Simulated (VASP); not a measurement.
Here is a VASP 6.6.1 calculation.

The input INCAR:

```
SYSTEM = BaTiO3
PREC     = Accurate       ! precision mode
ENCUT    = 520            ! plane-wave cutoff, eV
EDIFF    = 1E-6           ! SCF threshold, eV
ISMEAR   = 0              ! smearing method
SIGMA    = 0.05           ! smearing width, eV
LREAL    = .False.        ! projectors in reciprocal space
LASPH    = .True.         ! aspherical terms in the spheres
NELM     = 100            ! most SCF steps
ALGO     = Normal         ! electronic algorithm
ISIF     = 2              ! what is computed and relaxed
LWAVE    = .False.        ! write WAVECAR
LCHARG   = .True.         ! write CHGCAR
GGA      = PE             ! functional
LELF     = .True.         ! ELF
LVHAR    = .True.       
NBANDS   = 28             ! bands
```

KPOINTS

```
regular mesh
0
Gamma
  6 6 6
  0 0 0
```

File POSCAR:

```
BaTiO3
1.0
    2.7390960935      1.4382643324      2.3563003940
   -2.9870452886      1.8677249360      2.3563003940
    0.2479491951     -3.3059892684      2.3563003940
Ba Ti O
1 1 3
Direct
    0.0049545205      0.0049545205      0.0049545205
    0.5191875227      0.5191875227      0.5191875227
    0.4883938465      0.4883938465      0.9777702638
    0.4883938465      0.9777702638      0.4883938465
    0.9777702638      0.4883938465      0.4883938465
```

Potentials or basis: VASP PAW PBE potentials, release 64 (Ba_sv, Ti_sv, O).

Run with:

```sh
$ cat potpaw_PBE.64/Ba_sv/POTCAR potpaw_PBE.64/Ti_sv/POTCAR potpaw_PBE.64/O/POTCAR > POTCAR
$ mpirun -np 1 vasp_std > vasp.out
```

Q: Estimate the largest force.

A: 1.074 eV/Å.

Q: Predict the band gap on the k mesh.

A: 2.12 eV (least direct gap 2.51 eV).

Q: Estimate the pressure.

A: 4.5 GPa.

Stress tensor (GPa, compression positive):
```
 5.39 16.12 -1.13
16.12  4.72  0.56
-1.13  0.56  3.52
```

Caveat: the cell differs from its parent crystal (strain -0.1500 x Voigt [0, 0, 0, 0, 0, 1]); the cell stands under pressure; spin-orbit coupling is left out, which moves the levels of the heavy elements; forces of over 1 eV/Å act on the atoms, so gaps and moduli don't describe the material at rest. A k mesh can miss the band edges.

The PBE single point behind this (5 atoms in its input) needed 2.7 min (wall time) on one MPI rank of virtual AMD Turin. The host was shared, so the time is rough.
